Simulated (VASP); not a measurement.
Input of a VASP 6.6.1 run:

File INCAR:

```
SYSTEM = CsBr
PREC     = Accurate       ! precision mode
ENCUT    = 500            ! plane-wave cutoff, eV
EDIFF    = 1E-8           ! SCF threshold, eV
ISMEAR   = 0              ! smearing method
SIGMA    = 0.01           ! smearing width, eV
LREAL    = .False.        ! projectors in reciprocal space
LASPH    = .True.         ! aspherical terms in the spheres
NELM     = 120            ! most SCF steps
ALGO     = Normal         ! electronic algorithm
ISIF     = 3              ! what is computed and relaxed
LWAVE    = .False.        ! write WAVECAR
LCHARG   = .False.        ! write CHGCAR
GGA      = PS             ! functional
NBANDS   = 15             ! bands
IBRION   = 6              ! ionic algorithm
NFREE    = 2            
POTIM    = 0.015          ! step
NSW      = 1              ! ionic steps
GGA_COMPAT= .False.
```

Contents of KPOINTS:

```
Automatic mesh
0
Gamma
  6 6 6
  0 0 0
```

POSCAR

```
CsBr
1.0
    4.0163359718      0.0000000000      0.0000000000
    0.0000000000      4.0163359718      0.0000000000
    0.0000000000      0.0000000000      4.0163359718
Cs Br
1 1
Direct
    0.0000000000      0.0000000000      0.0000000000
    0.5000000000      0.5000000000      0.5000000000
```

Potentials or basis: VASP PAW PBE potentials, release 64 (Cs_sv, Br).

The run is started by

```console
$ cat potpaw_PBE.64/Cs_sv/POTCAR potpaw_PBE.64/Br/POTCAR > POTCAR
$ mpirun -np 1 vasp_std > vasp.out
```

Problem. Estimate the elastic constants C11, C12, C44.

Solution. 53, 27, 23 GPa.

Problem. Predict the Voigt bulk modulus.

Solution. 36 GPa.

Problem. Predict the highest phonon frequency at Γ, LO-TO splitting left out.

Solution. 107 cm⁻¹.

Clamped-ion elastic tensor (GPa):
```
53 27 27  0  0  0
27 53 27  0  0  0
27 27 53  0  0  0
 0  0  0 23  0  0
 0  0  0  0 23  0
 0  0  0  0  0 23
```

Note on the elastic constants: the cell is under a pressure of 4.1 GPa, the mean of the first three numbers on the first "in kB" line of OUTCAR. By the convention of its IBRION = 6 tables, VASP leaves the pressure out of the nine constants of the upper-left block (C11, C12, …, C33). The slopes of stress against strain, which give the moduli and decide stability, include it. So 4.1 GPa was added to those nine, and the others, such as C44, are unchanged. That makes C11 53 GPa in place of 48, and the Voigt bulk modulus 36 GPa in place of 32.

Caveat: the cell is under stress, which shifts elastic constants; the PAW data sets were made with another functional, which shifts forces and pressure a little.

Time and hardware: the PBEsol elastic-constant run behind this (2 atoms in its input) took 8.6 min of wall time on one MPI rank of virtual AMD Turin. The host was shared with other jobs.
